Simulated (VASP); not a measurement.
Na: single point with PBEsol

Crystal: Na.

```
CELL_PARAMETERS angstrom
0.00000 1.89920 1.89920
1.89920 0.00000 1.89920
1.89920 1.89920 0.00000
ATOMIC_POSITIONS crystal
Na 0.00000 0.00000 0.00000
```

This isn't the form of Na at room conditions, which is bcc.

```
Program             : VASP 6.6.1
Task                : single point
Functional          : PBEsol
Potentials or basis : VASP PAW PBE potentials, release 64 (Na_pv)
Cutoff              : 500 eV
k mesh              : 32 × 32 × 32
Occupations         : gaussian, width 0.1 eV
Spin                : no spin polarisation
```

| Quantity | Value |
| --- | --- |
| Pressure | 47.9 GPa |
| Band gap on the k mesh | zero (an odd number of electrons rules out a gap without spin polarisation) |

Levels at points of the mesh, in eV from the Fermi level:
```
           k point  band 1  band 2  band 3  band 4  band 5  band 6  band 7  band 8  band 9
(0.00, 0.00, 0.00)  -25.25  -25.25  -25.25   -6.19   18.25   18.25   18.25   20.59   24.35
(0.50, 0.00, 0.00)  -26.02  -25.33  -25.33    0.82    1.98   16.39   16.39   18.85   22.79
(0.50, 0.50, 0.00)  -25.95  -25.49  -25.49    3.05    3.51    8.98   13.98   13.98   21.31
```

Wall time 110 s on 1 thread of Intel(R) Xeon(R) Processor (Emerald Rapids) (shared host), peak memory 0.2 GiB.

Caveat: the cell stands under pressure; the PAW data sets were made with another functional, which shifts forces and pressure a little.
